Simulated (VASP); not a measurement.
Input of a VASP 6.6.1 run:

POSCAR

```
Si
1.0
    0.0000000000      2.6622913631      2.6622913631
    2.6622913631      0.0000000000      2.6622913631
    2.6622913631      2.6622913631      0.0000000000
Si
2
Direct
    0.7500000000      0.7500000000      0.7500000000
    0.5000000000      0.5000000000      0.5000000000
```

INCAR.step1

```
PREC = Accurate
ENCUT = 550
ISMEAR = 0
SIGMA = 0.02
LREAL = F
LASPH = T
NELM = 120
NBANDS = 11
GGA = PE
ALGO = Normal
EDIFF = 1E-5
LWAVE = T
LCHARG = F
GGA_COMPAT = F
```

The input INCAR.step2:

```
PREC = Accurate
ENCUT = 550
EDIFF = 1E-6
ISMEAR = 0
SIGMA = 0.02
LREAL = F
LASPH = T
NELM = 120
ALGO = Normal
ISIF = 2
LWAVE = F
LCHARG = F
METAGGA = R2SCAN
LMIXTAU = T
LUSE_VDW = T
IVDW_NL = 2
BPARAM = 11.95
CPARAM = 0.0093
NBANDS = 11
ISTART = 1
GGA_COMPAT = F
```

Contents of KPOINTS:

```
Automatic mesh
0
Gamma
  10 10 10
```

Potentials or basis: VASP PAW PBE potentials, release 64 (Si).

Run with:

```bash
$ cat potpaw_PBE.64/Si/POTCAR > POTCAR
$ cp INCAR.step1 INCAR
$ mpirun -np 1 vasp_std > vasp.out
$ cp INCAR.step2 INCAR
$ mpirun -np 1 vasp_std > vasp.out
```

(1) Estimate the pressure.

(2) Predict the band gap on the k mesh.

## Answers

(1) 6.7 GPa.

(2) 0.64 eV (least direct gap 2.77 eV).

Caveat: the cell stands under pressure; the PAW data sets were made with another functional, which shifts forces and pressure a little.

Time and hardware: the VASP run behind this (2 atoms in its input) took 2.5 min (wall time) on one MPI rank of Intel Xeon 8481C. The host was shared, so the time is rough.
